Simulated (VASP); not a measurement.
# Rh: single point with PBEsol

The system is Rh.

```
Rh
1.0
     0.00000    1.88253    1.88253
     1.90155   -0.01902    1.90155
     1.90155    1.90155   -0.01902
Rh
1
Direct
  0.00000 0.00000 0.00000
```

This cell differs from its parent crystal: strain -0.0200 x Voigt [0, 0, 0, 1, 0, 0].

```yaml
Program: VASP 6.6.1
Task: single point
Functional: PBEsol
Potentials_or_basis: VASP PAW PBE potentials, release 64 (Rh_pv)
Cutoff: 520 eV
k_mesh: 22 × 22 × 22
Occupations: gaussian, width 0.15 eV
Spin: no spin polarisation
```

```yaml
Pressure: -5.0 GPa
Band_gap_on_the_k_mesh: zero (an odd number of electrons rules out a gap without spin polarisation)
```

Stress tensor (GPa, compression positive):
```
-5.14  0.00  0.00
 0.00 -4.92  3.99
 0.00  3.99 -4.92
```

Levels at points of the mesh, in eV from the Fermi level:
```tsv
k point	band 4	band 5	band 6	band 7	band 8	band 9	band 10	band 11
(0.00, 0.00, 0.00)	-8.05	-3.21	-3.10	-2.97	-0.98	-0.97	15.93	20.37
(0.50, 0.00, 0.00)	-6.16	-3.29	-3.07	0.55	0.66	0.76	8.75	15.36
(0.00, 0.50, 0.00)	-6.16	-3.26	-3.04	0.50	0.56	0.62	8.44	15.53
(0.50, 0.50, 0.00)	-6.34	-5.97	0.55	0.99	1.01	3.18	12.23	13.23
(0.00, 0.50, 0.50)	-6.34	-5.97	0.56	0.99	1.00	3.18	12.23	12.86
```

Run time: 4.3 min on 1 thread of Intel(R) Xeon(R) Platinum 8488C (Sapphire Rapids), on a shared host, peak memory 0.36 GiB.

Caveat: the cell differs from its parent crystal (strain -0.0200 x Voigt [0, 0, 0, 1, 0, 0]); the cell stands under tension; the PAW data sets were made with another functional, which shifts forces and pressure a little.
